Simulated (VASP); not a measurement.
# NbTe in VASP: notebook

Runs on NbTe. Level: PBE. Tasks: single point, relaxation of cell and atoms.

Program: VASP 6.6.1. These are calculated values, not measurements. Logs are shortened: lines on timing, memory, paths and dates and some standing lists are left out, and cuts for length are marked.

## (1) The cell of the first run

The typed cell holds 4 atoms: a = 3.686 Å, b = 3.711 Å, c = 6.375 Å, α = 90.00°, β = 90.02°, γ = 90.00°.

## (2) Single point, PBE

File INCAR:

```
SYSTEM = NbTe
PREC = Accurate
ENCUT = 520
EDIFF = 1E-6
ISMEAR = 0
SIGMA = 0.2
LREAL = .FALSE.
LASPH = .TRUE.
NELM = 100
ALGO = Normal
ISIF = 2
LWAVE = .FALSE.
LCHARG = .TRUE.
GGA = PE
LELF = .TRUE.
LVHAR = .TRUE.
NBANDS = 27
```

File KPOINTS:

```
Automatic mesh
0
G
  6 6 4
  0 0 0
```

File POSCAR:

```
NbTe
1.0
    1.8440738650      3.1919980441      0.0003159093
    0.0042975985     -0.0021092077     -3.7105851423
   -5.5214871924      3.1870181154     -0.0081971989
Nb Te
2 2
Direct
    0.1249683572     -0.0000002622      1.0417263692
    0.6249703140     -0.0000007441      0.5417171194
    0.1250298675      0.5000014501      0.7082798427
    0.6250314612      0.4999995562      0.2082766687
```

Potentials or basis: VASP PAW PBE potentials, release 64 (Nb_sv, Te).

The run is started by

```
> cat potpaw_PBE.64/Nb_sv/POTCAR potpaw_PBE.64/Te/POTCAR > POTCAR
> mpirun -np 1 vasp_std > vasp.out
```

OUTCAR:

```text
SYSTEM = NbTe
   PREC = Accurate
   ENCUT = 520
   EDIFF = 1E-6
   ISMEAR = 0
   LREAL = .FALSE.
   LASPH = .TRUE.
   NELM = 100
   ISIF = 2
   GGA = PE

 ion  position               nearest neighbor table
   1  0.125  1.000  0.042-   3 2.82   3 2.82   4 2.82   4 2.82   4 2.82   4 2.82
   2  0.625  1.000  0.542-   4 2.82   4 2.82   3 2.82   3 2.82   3 2.82   3 2.82
   3  0.125  0.500  0.708-   1 2.82   1 2.82   2 2.82   2 2.82   2 2.82   2 2.82   4 3.68   4 3.68
                             4 3.68   4 3.68
   4  0.625  0.500  0.208-   2 2.82   2 2.82   1 2.82   1 2.82   1 2.82   1 2.82   3 3.68   3 3.68
                             3 3.68   3 3.68

  LATTYP: Found a simple monoclinic cell.
 ALAT       =     3.6863884810
 B/A-ratio  =     1.0065646227
 C/A-ratio  =     1.7294060500
 COS(beta)  =    -0.0003862371

  Lattice vectors:

 A1 = (   1.8440738650,   3.1919980441,   0.0003159093)
 A2 = (   0.0042975985,  -0.0021092077,  -3.7105851423)
 A3 = (  -5.5214871924,   3.1870181154,  -0.0081971989)

Analysis of symmetry for initial positions (statically):
=====================================================================
 Subroutine PRICEL returns:
 Original cell was already a primitive cell.

 Routine SETGRP: Setting up the symmetry group for a
 simple monoclinic supercell.

 Subroutine GETGRP returns: Found  2 space group operations
 (whereof  2 operations were pure point group operations)
 out of a pool of  4 trial point group operations.

The static configuration has the point symmetry C_1h.

Analysis of symmetry for dynamics (positions and initial velocities):
=====================================================================
 Subroutine PRICEL returns:
 Original cell was already a primitive cell.

 Routine SETGRP: Setting up the symmetry group for a
 simple monoclinic supercell.

 Subroutine GETGRP returns: Found  2 space group operations
 (whereof  2 operations were pure point group operations)
 out of a pool of  4 trial point group operations.

The dynamic configuration has the point symmetry C_1h.

 Subroutine INISYM returns: Found  2 space group operations
 (whereof  2 operations are pure point group operations),
 and found     1 'primitive' translations

----------------------------------------------------------------------------------------

                                     Primitive cell

  volume of cell :      87.2051

  direct lattice vectors                    reciprocal lattice vectors
     1.844073865  3.191998044  0.000315909     0.135608110  0.234940188  0.000023514
     0.004297599 -0.002109208 -3.710585142     0.000311590 -0.000153339 -0.269498825
    -5.521487192  3.187018115 -0.008197199    -0.135819801  0.078465527 -0.000201909

  length of vectors
     3.686388481  3.710588231  6.375262542     0.271268229  0.269499049  0.156856297

  position of ions in fractional coordinates (direct lattice)
     0.124968357  0.999999738  0.041726369
     0.624970314  0.999999256  0.541717119
     0.125029867  0.500001450  0.708279843
     0.625031461  0.499999556  0.208276669

  ion indices of the primitive-cell ions
   primitive index   ion index
                 1           1
                 2           2
                 3           3
                 4           4

----------------------------------------------------------------------------------------

 KPOINTS: Automatic mesh

Automatic generation of k-mesh.
 Grid dimensions read from file:
 generate k-points for:    6    6    4

 Generating k-lattice:

  Cartesian coordinates                     Fractional coordinates (reciprocal lattice)
     0.022601352  0.039156698  0.000003919     0.166666667  0.000000000 -0.000000000
     0.000051932 -0.000025557 -0.044916471     0.000000000  0.166666667 -0.000000000
    -0.033954950  0.019616382 -0.000050477    -0.000000000  0.000000000  0.250000000

  Length of vectors
     0.045211371  0.044916508  0.039214074

  Shift w.r.t. Gamma in fractional coordinates (k-lattice)
     0.000000000  0.000000000  0.000000000

 Subroutine IBZKPT returns following result:
 ===========================================

 Found     56 irreducible k-points:

 Following reciprocal coordinates:
            Coordinates               Weight
  0.000000  0.000000  0.000000      1.000000
  0.166667  0.000000 -0.000000      2.000000
  0.333333  0.000000 -0.000000      2.000000
  0.500000  0.000000 -0.000000      1.000000
 -0.000000  0.166667 -0.000000      2.000000
  0.166667  0.166667 -0.000000      4.000000
[... 16 lines left out ...]
 -0.000000  0.166667  0.250000      4.000000
  0.166667  0.166667  0.250000      4.000000
 [... further k-points ...]
   k-points           NKPTS =     56   k-points in BZ     NKDIM =     56   number of bands    NBANDS=     27
   number of dos      NEDOS =    301   number of ions     NIONS =      4
   total plane-waves  NPLWV =  37632
   dimension x,y,z NGX =    28 NGY =   28 NGZ =   48
   dimension x,y,z NGXF=    56 NGYF=   56 NGZF=   96
   ions per type =               2   2
   NGX,Y,Z   is equivalent  to a cutoff of  12.63, 12.54, 12.52 a.u.
   NGXF,Y,Z  is equivalent  to a cutoff of  25.25, 25.09, 25.03 a.u.
 SYSTEM =  NbTe
   PREC   = accura    normal or accurate (medium, high low for compatibility)
   ISTART =      0    job   : 0-new  1-cont  2-samecut
   ICHARG =      2    charge: 1-file 2-atom 10-const
   ISPIN  =      1    spin polarized calculation?
   LNONCOLLINEAR =      F non collinear calculations
   LSORBIT =      F    spin-orbit coupling
   LASPH  =      T    aspherical Exc in radial PAW
   ENCUT  =  520.0 eV  38.22 Ry    6.18 a.u.   6.85  6.90 11.85*2*pi/ulx,y,z
   NELM   =    100;   NELMIN=  2; NELMDL= -5     # of ELM steps
   EDIFF  = 0.1E-05   stopping-criterion for ELM
   LREAL  =      F    real-space projection
   EDIFFG = 0.1E-04   stopping-criterion for IOM
   NSW    =      0    number of steps for IOM
   IBRION =     -1    ionic relax: 0-MD 1-quasi-New 2-CG
   NFREE  =      0    steps in history (QN), initial steepest desc. (CG)
   ISIF   =      2    stress and relaxation
   ISYM   =      2    0-nonsym 1-usesym 2-fastsym
   POTIM  = 0.5000    time-step for ionic-motion
   TEBEG  =    0.0;   TEEND  =   0.0 temperature during run
   PSTRESS=    0.0 pullay stress
   NELECT =      38.0000    total number of electrons
   NUPDOWN=      -1.0000    fix difference up-down
   EMIN   =  10.00;   EMAX   =-10.00  energy-range for DOS
   EFERMI =   0.00;   METHOD = LEGACY
   ISMEAR =     0;   SIGMA  =   0.20  broadening in eV -4-tet -1-fermi 0-gaus
   EFERMI_NEDOS =   21; number of points for ismear=-14 and -15
   IALGO  =     38    algorithm
   IMIX   =      4    mixing-type and parameters
     AMIX     =   0.40;   BMIX     =  1.00
     AMIX_MAG =   1.60;   BMIX_MAG =  1.00
  volume/ion in A,a.u.               =      21.80       147.12
  Fermi-wavevector in a.u.,A,eV,Ry     =   1.241144  2.345421 20.958927  1.540438
  Thomas-Fermi vector in A             =   2.375554
   LORBIT       =      0    0 simple, 1 ext, 2 COOP (PROOUT), +10 PAW based schemes
   GGA     = PE    functional components
   LHFCALC =     F    Hartree Fock is set to
   AEXX    =    0.0000 exact exchange contribution
   IVDW    =     0    specifies the selected vdW correction
   LEPSILON=     F    determine dielectric tensor
   LRPA    =     F    only Hartree local field effects (RPA)
 non-spin polarized calculation
 Gauss-broadening in eV      SIGMA  =   0.20
  energy-cutoff  :      520.00
  volume of cell :       87.21
 maximum number of plane-waves:      2392
   NGX = 13   NGY = 13   NGZ = 23

 number of electron      38.0000003 magnetization

 Free energy of the ion-electron system (eV)
  ---------------------------------------------------
  ext. energy  EPLUGINS =         0.00000000
  ---------------------------------------------------
  free energy    TOTEN  =       -27.28555425 eV

  energy without entropy =      -27.22535383  energy(sigma->0) =      -27.25545404

 E-fermi :  11.1283     XC(G=0): -11.3088

 val. band max:       11.1221809720   @ k =  -0.1667  -0.0000   0.2500
 cond. band min:      11.1655397927   @ k =   0.1667   0.0000  -0.0000
 fundamental gap:      0.0433588206
 Fermi energy:        11.1283242937

 k-point     1 :       0.0000    0.0000    0.0000
  band No.  band energies     occupation
      1     -44.4666      2.00000
      2     -44.4571      2.00000
      3     -20.6676      2.00000
      4     -20.6439      2.00000
      5     -20.6026      2.00000
      6     -20.5008      2.00000
[... 19 lines left out ...]
     26      14.0518      0.00000
     27      14.1148      0.00000

 k-point     2 :       0.1667    0.0000   -0.0000
  band No.  band energies     occupation
      1     -44.4648      2.00000
      2     -44.4566      2.00000
      3     -20.6631      2.00000
      4     -20.6426      2.00000
      5     -20.5916      2.00000
      6     -20.5218      2.00000
[... 19 lines left out ...]
     26      14.9494      0.00000
     27      15.3123      0.00000

 k-point     3 :       0.3333    0.0000   -0.0000
  band No.  band energies     occupation
      1     -44.4607      2.00000
      2     -44.4560      2.00000
      3     -20.6529      2.00000
      4     -20.6411      2.00000
      5     -20.5729      2.00000
      6     -20.5518      2.00000
[... 19 lines left out ...]
     26      15.7917      0.00000
     27      16.1626      0.00000

 k-point     4 :       0.5000    0.0000   -0.0000
  band No.  band energies     occupation
      1     -44.4572      2.00000
      2     -44.4572      2.00000
      3     -20.6440      2.00000
      4     -20.6440      2.00000
      5     -20.5811      2.00000
      6     -20.5811      2.00000
[... 19 lines left out ...]
     26      14.9714      0.00000
     27      16.4061      0.00000

 k-point     5 :      -0.0000    0.1667   -0.0000
  band No.  band energies     occupation
      1     -44.4654      2.00000
      2     -44.4560      2.00000
      3     -20.6954      2.00000
      4     -20.6678      2.00000
      5     -20.5974      2.00000
      6     -20.4973      2.00000
[... 19 lines left out ...]
     26      13.8402      0.00000
     27      14.7326      0.00000

 k-point     6 :       0.1667    0.1667   -0.0000
  band No.  band energies     occupation
      1     -44.4636      2.00000
      2     -44.4554      2.00000
      3     -20.6901      2.00000
      4     -20.6662      2.00000
      5     -20.5866      2.00000
      6     -20.5179      2.00000
[... 444 lines left out ...]
      1     -44.4601      2.00000
      2     -44.4567      2.00000
      3     -20.6512      2.00000
      4     -20.6428      2.00000
      5     -20.5861      2.00000
      6     -20.5634      2.00000
[... 19 lines left out ...]
     26      15.1349      0.00000
     27      15.4642      0.00000

 k-point    22 :      -0.1667   -0.0000    0.2500
  band No.  band energies     occupation
      1     -44.4636      2.00000
      2     -44.4578      2.00000
      3     -20.6601      2.00000
      4     -20.6456      2.00000
      5     -20.5784      2.00000
      6     -20.5133      2.00000
[... 19 lines left out ...]
     26      14.5127      0.00000
     27      15.5305      0.00000

 k-point    23 :      -0.0000    0.1667    0.2500
  band No.  band energies     occupation
      1     -44.4640      2.00000
      2     -44.4573      2.00000
      3     -20.6914      2.00000
      4     -20.6719      2.00000
      5     -20.5775      2.00000
      6     -20.4926      2.00000
[... 19 lines left out ...]
     26      13.7084      0.00000
     27      15.7633      0.00000

 k-point    24 :       0.1667    0.1667    0.2500
  band No.  band energies     occupation
      1     -44.4624      2.00000
      2     -44.4566      2.00000
      3     -20.6867      2.00000
      4     -20.6697      2.00000
      5     -20.5736      2.00000
      6     -20.5096      2.00000
[... 19 lines left out ...]
     26      13.6701      0.00000
     27      16.2993      0.00000

 [... further k-points ...]

------------------------ aborting loop because EDIFF is reached ----------------------------------------

  FORCE on cell =-STRESS in cart. coord.  units (eV):
  Direction    XX          YY          ZZ          XY          YZ          ZX
  --------------------------------------------------------------------------------------
  -------------------------------------------------------------------------------------
  Total       -0.1104841     -0.0853506     -0.1515972      0.0003203     -0.0000372      0.0000477
  in kB       -2.0298709     -1.5681060     -2.7852216      0.0058854     -0.0006842      0.0008756
  external PRESSURE =      -2.1277328 kB  Pullay stress =       0.0000000 kB

 VOLUME and BASIS-vectors are now :
 -----------------------------------------------------------------------------
  energy-cutoff  :      520.00
  volume of cell :       87.21
      direct lattice vectors                 reciprocal lattice vectors
     1.844073865  3.191998044  0.000315909     0.135608110  0.234940188  0.000023514
     0.004297599 -0.002109208 -3.710585142     0.000311590 -0.000153339 -0.269498825
    -5.521487192  3.187018115 -0.008197199    -0.135819801  0.078465527 -0.000201909

 POSITION                                       TOTAL-FORCE (eV/Angst)
 -----------------------------------------------------------------------------------
      0.00436      0.52977     -3.71089         0.000161     -0.000355      0.000000
     -1.83430      3.71926     -3.71483        -0.000220     -0.000246     -0.000000
     -3.67804      2.65534     -1.86106         0.000177      0.000276      0.000000
      0.00476      2.65783     -1.85680        -0.000119      0.000325     -0.000000
 -----------------------------------------------------------------------------------
    total drift:                               -0.000027      0.000017     -0.006890

  FREE ENERGIE OF THE ION-ELECTRON SYSTEM (eV)
  ---------------------------------------------------
  free  energy   TOTEN  =       -27.2855542495 eV

  energy  without entropy=      -27.2253538309  energy(sigma->0) =      -27.25545404
```

Wall time 2.2 min (1 thread of Intel Xeon Platinum 8259CL at 2.50GHz (Skylake/Cascade Lake), shared host); peak memory 0.26 GiB.

What came out:

```
Free energy            : -27.2856 eV
Pressure               : -0.2 GPa
Band gap on the k mesh : zero (bands 19 and 20 overlap by 1.91 eV)
```

Levels at points of the mesh, in eV from the Fermi level:
| k point | band 15 | band 16 | band 17 | band 18 | band 19 | band 20 | band 21 | band 22 | band 23 | band 24 |
| --- | --- | --- | --- | --- | --- | --- | --- | --- | --- | --- |
| (0.00, 0.00, 0.00) | -3.04 | -2.66 | -2.57 | -2.44 | -0.23 | 0.11 | 0.12 | 1.26 | 1.55 | 2.44 |
| (0.50, 0.00, 0.00) | -3.81 | -3.81 | -1.03 | -1.03 | -0.73 | -0.73 | 0.14 | 0.14 | 1.37 | 1.37 |
| (0.00, 0.50, 0.00) | -2.58 | -2.57 | -1.40 | -0.98 | -0.97 | 0.57 | 1.19 | 1.20 | 1.67 | 1.68 |
| (0.50, 0.50, 0.00) | -4.34 | -4.34 | -1.53 | -1.53 | 1.13 | 1.13 | 1.50 | 1.50 | 1.60 | 1.60 |
| (0.00, 0.00, 0.50) | -2.81 | -2.81 | -2.48 | -2.48 | -0.06 | -0.06 | 0.72 | 0.72 | 1.56 | 1.56 |
| (0.50, 0.00, 0.50) | -2.66 | -2.66 | -2.56 | -2.56 | -0.22 | -0.22 | 1.26 | 1.26 | 1.55 | 1.55 |
| (0.00, 0.50, 0.50) | -3.58 | -3.58 | -1.64 | -1.64 | -0.12 | -0.12 | 0.89 | 0.89 | 1.30 | 1.30 |
| (0.50, 0.50, 0.50) | -4.24 | -4.23 | -1.41 | -1.41 | 1.19 | 1.19 | 1.20 | 1.20 | 1.82 | 1.82 |

Caveat: spin-orbit coupling is left out, which moves the levels of the heavy elements.

## (3) Single point, PBE

File INCAR:

```
ALGO = Normal
EDIFF = 1E-6
ENCUT = 520
GGA = PE
ISIF = 2
ISMEAR = 0
LASPH = T
LCHARG = F
LREAL = F
LWAVE = F
NBANDS = 16
NELM = 60
PREC = Accurate
SIGMA = 0.1
```

File KPOINTS:

```
k-points
0
Gamma
  18 18 16
```

File POSCAR:

```
NbTe
1.0
    3.6862407076      0.0000000000      0.0000000000
   -1.8431203538      3.1923780972      0.0000000000
    0.0000000000      0.0000000000      3.7042217133
Nb Te
1 1
Direct
    0.3333333333      0.6666666667      0.5000000000
    0.6666666667      0.3333333333      0.0000000000
```

Potentials or basis: VASP PAW PBE potentials, release 64 (Nb_sv, Te).

The run is started by

```
> cat potpaw_PBE.64/Nb_sv/POTCAR potpaw_PBE.64/Te/POTCAR > POTCAR
> mpirun -np 1 vasp_std > vasp.out
```

Wall time 3.2 min (1 thread of Intel Xeon Platinum 8259CL at 2.50GHz (Skylake/Cascade Lake), shared host); peak memory 0.35 GiB.

The run converged. Its results:

```
Free energy            : -13.6367 eV
Pressure               : -0.2 GPa
Band gap on the k mesh : zero (an odd number of electrons rules out a gap without spin polarisation)
```

Levels at points of the mesh, in eV from the Fermi level:
```tsv
k point	band 6	band 7	band 8	band 9	band 10	band 11	band 12	band 13	band 14	band 15
(0.00, 0.00, 0.00)	-3.08	-3.08	-2.99	-2.37	0.16	0.16	2.50	2.50	2.96	5.95
(0.50, 0.00, 0.00)	-7.19	-3.85	-2.62	-2.53	-0.17	1.30	1.58	3.05	3.85	5.75
(0.00, 0.00, 0.50)	-7.52	-2.54	-2.54	-0.93	-0.93	0.64	1.72	1.72	5.38	6.15
(0.50, 0.00, 0.50)	-5.93	-5.89	-4.20	-1.36	1.22	1.27	1.87	2.86	4.53	4.61
```

Caveat: spin-orbit coupling is left out, which moves the levels of the heavy elements.

(Part 1 of 2 ends here.)

The gap in the log of VASP goes by the Fermi energy; the results here count the filled bands.